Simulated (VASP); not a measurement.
Wanted: the native input for a VASP 6.6.1 run.

| Quantity | Value |
| --- | --- |
| Task | single point |
| Functional | r2SCAN |
| Potentials or basis | VASP PAW PBE potentials, release 64 (B, N) |
| Cutoff | 660 eV |
| k mesh | 6 × 6 × 6 |
| Occupations | gaussian, width 0.01 eV |
| Spin | no spin polarisation |
| Dipole correction | no |
| Further INCAR settings | ALGO = Normal; EDIFF = 1e-06; NBANDS = 11 |

The system is BN (Qingsongite).

```xyz
2
Lattice="0.0000 1.8048 1.8048 1.8048 0.0000 1.8048 1.8048 1.8048 0.0000" Properties=species:S:1:pos:R:3 pbc="T T T"
B     0.0000    0.0000    0.0000
N     0.9024    0.9024    0.9024
```

The input as run:

POSCAR

```
BN
1.0
    0.0000000000      1.8048245542      1.8048245542
    1.8048245542      0.0000000000      1.8048245542
    1.8048245542      1.8048245542      0.0000000000
B N
1 1
Direct
    0.0000000000      0.0000000000      0.0000000000
    0.2500000000      0.2500000000      0.2500000000
```

INCAR.step1

```
PREC = Accurate ; ENCUT = 660
ISMEAR = 0 ; SIGMA = 0.01
LREAL = False ; LASPH = True
NELM = 120 ; NBANDS = 11
GGA = PE ; ALGO = Normal
EDIFF = 1E-5 ; LWAVE = True
LCHARG = False ; GGA_COMPAT = False
```

INCAR.step2

```
PREC = Accurate ; ENCUT = 660
EDIFF = 1E-6 ; ISMEAR = 0
SIGMA = 0.01 ; LREAL = False
LASPH = True ; NELM = 120
ALGO = Normal ; ISIF = 2
LWAVE = False ; LCHARG = False
METAGGA = R2SCAN ; LMIXTAU = True
NBANDS = 11 ; ISTART = 1
GGA_COMPAT = False
```

KPOINTS

```
Automatic mesh
0
Gamma
  6 6 6
```

Potentials or basis: VASP PAW PBE potentials, release 64 (B, N).

Run with:

```sh
$ cat potpaw_PBE.64/B/POTCAR potpaw_PBE.64/N/POTCAR > POTCAR
$ cp INCAR.step1 INCAR
$ mpirun -np 1 vasp_std > vasp.out
$ cp INCAR.step2 INCAR
$ mpirun -np 1 vasp_std > vasp.out
```

Results of the run:

```
Pressure               : 1.2 GPa
Band gap on the k mesh : 4.98 eV, indirect (least direct gap 9.55 eV)
```

Caveat: the k points lie up to 0.50 Å⁻¹ apart; the PAW data sets were made with another functional, which shifts forces and pressure a little.

Run time: 7.6 s on 1 thread of Intel(R) Xeon(R) 6975P-C (Granite Rapids), with other jobs on the host, peak memory 0.13 GiB.
